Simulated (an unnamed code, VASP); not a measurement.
**Ni: VASP beside the unnamed code**

The input INCAR:

```
SYSTEM = Ni
PREC = Accurate ; ENCUT = 520
EDIFF = 1E-7 ; ISMEAR = 0
SIGMA = 0.1 ; LREAL = .FALSE.
LASPH = .TRUE. ; NELM = 150
ALGO = Fast ; ISIF = 2
LWAVE = .FALSE. ; LCHARG = .FALSE.
ISPIN = 2 ; MAGMOM = 0.75
LORBIT = 11 ; LMAXMIX = 4
GGA = PE ; NBANDS = 15
```

Contents of KPOINTS:

```
regular mesh
0
G
  20 20 20
  0 0 0
```

File POSCAR:

```
Ni
1.0
    0.0000000000      1.8160263108      1.8160263108
    1.8160263108      0.0000000000      1.8160263108
    1.8160263108      1.8160263108      0.0000000000
Ni
1
Direct
    0.0000000000      0.0000000000      0.0000000000
```

Input for the unnamed code:

```yaml
crystal:
  lattice:
    - [0.0, 1.8160263108, 1.8160263108]
    - [1.8160263108, 0.0, 1.8160263108]
    - [1.8160263108, 1.8160263108, 0.0]
  atoms:
    - { symbol: Ni, position: [0.0, 0.0, 0.0], spin: 0.75 }
basis:
  ecutwfc: 420
kpoints:
  mp_grid: { grid: [20, 20, 20] }
hamiltonian:
  xc: pbe
scf:
  occupations: { method: gaussian, width: 0.1 }
output:
  forces: true
  stress: true
  eigenvalues: true
  populations: true
magnetization:
  spin_polarized: true
```

Alike in both runs: task single point; functional PBE; k mesh 20 × 20 × 20; occupations gaussian, width 0.1 eV; collinear spin.

|  | VASP | unnamed code |
| --- | --- | --- |
| version | VASP 6.6.1 | unnamed code |
| potentials or method | VASP PAW PBE potentials, release 64 (Ni) | scalar-relativistic, plane waves, PAW |
| plane-wave cutoff (eV) | 520 | 420 |
| valence electrons in the cell | 10 | 18 |

The unnamed code gave:

- gap on the k mesh at the Fermi level (eV): none
- pressure (GPa): -15.0
- net moment per atom (μB): 0.66
- size of the moment on the site where the two differ most (μB): 0.70

Q: Estimate VASP's values.

A: gap on the k mesh at the Fermi level (eV): none; pressure (GPa): -15.1; net moment per atom (μB): 0.64; size of the moment on the site where the two differ most (μB): 0.67.

Site moments also hang on the region over which each program counts them. A gap of «none» marks a metal or a gap that the smearing closes. VASP's potentials hold 10 valence electrons a cell and the unnamed code's 18, so a difference there can come from the potentials and not from the codes.

Cost of the runs:

|  | VASP | unnamed code |
| --- | --- | --- |
| wall time | not given | 9.9 s |
| run on | 1 core | 1 thread |
| processor | AMD EPYC 7R13 (Zen 3) | Intel Xeon Platinum 8375C (Ice Lake) |
| launch command | `mpirun -np 1 vasp_std > vasp.out` | `dft run input.yaml --threads 1 --pin off --max-ram 2560MiB --backend cpu --events-out ev --progress --plain --runs-dir out` |

Each time is that of a single run on a shared host, so it is rough. A run may also have computed things that aren't shown. The unnamed code was a development build.
